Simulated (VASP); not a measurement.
A run of VASP 6.6.1:

The input INCAR:

```
SYSTEM = K
  ALGO = Normal
  EDIFF = 1E-6
  ENCUT = 500
  GGA = RE
  GGA_COMPAT = .FALSE.
  ISIF = 2
  ISMEAR = 0
  LASPH = .TRUE.
  LCHARG = .TRUE.
  LELF = .TRUE.
  LREAL = .FALSE.
  LVHAR = .TRUE.
  LWAVE = .FALSE.
  NBANDS = 10
  NELM = 120
  PREC = Accurate
  SIGMA = 0.15
```

The input KPOINTS:

```
k-points
0
G
  10 10 10
  0 0 0
```

File POSCAR:

```
K
1.0
    3.9548282321      0.0000000000      0.0000000000
    0.0000000000      4.3104394900      0.0000000000
    0.0000000000      0.0000000000      4.5475136620
K
1
Direct
    0.0000000000      0.0000000000      0.0000000000
```

Potentials or basis: VASP PAW PBE potentials, release 64 (K_sv).

Command:

```console
$ cat potpaw_PBE.64/K_sv/POTCAR > POTCAR
$ mpirun -np 1 vasp_std > vasp.out
```

Hardware: 1 thread of Intel(R) Xeon(R) Processor (Emerald Rapids) (shared host).

Q: Estimate the wall time of this run.

A: Run time: 100 s on 1 thread of Intel(R) Xeon(R) Processor (Emerald Rapids) (shared host), peak memory 0.28 GiB. Counts: scf iterations 11, k points 216.
